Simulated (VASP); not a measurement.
CoO:

```
Co O
1.0
     3.19765    0.00000    0.00000
    -1.59882    2.76925    0.00000
     0.00000    0.00000    5.22871
Co O
2 2
Direct
  0.00000 0.00000 0.00347
  0.33333 0.66667 0.50336
  0.00000 0.00000 0.37161
  0.33333 0.66667 0.87156
```

Program: VASP 6.6.1. Alike in all runs: task single point; level r2SCAN; potentials or basis VASP PAW PBE potentials, release 64 (Co, O); cell as given; k mesh 8 × 8 × 4; cutoff (eV) 660.

Order these runs on this cell by their pressure, lowest first.
A. spin collinear, ferromagnetic start; fixed moment (μB) 6.0; smearing methfessel-paxton 0.0709 eV
B. spin collinear, ferromagnetic start; fixed moment (μB) 3.6; smearing methfessel-paxton 0.1 eV
C. spin collinear; fixed moment (μB) 4.8; smearing methfessel-paxton 0.1 eV

B (-11.6 GPa), C (-5.9 GPa), A (1.8 GPa).

Caveats: the PAW data sets were made with another functional, which shifts forces and pressure a little; the total moment is fixed, so each spin has its own Fermi level and the state may be an excited one; the stress differs along the axes, from -15 to -4 GPa (at least some runs); the stress differs along the axes, from -8 to -1 GPa (at least some runs).

Timing: 3 timed runs behind this (r2SCAN single point; inputs of 4 atoms) took 13 to 23 min of wall time each, on one MPI rank of Intel Xeon 8259CL. Launch command: `mpirun -np 1 vasp_std > vasp.out`. The hosts were shared, so the times are rough.
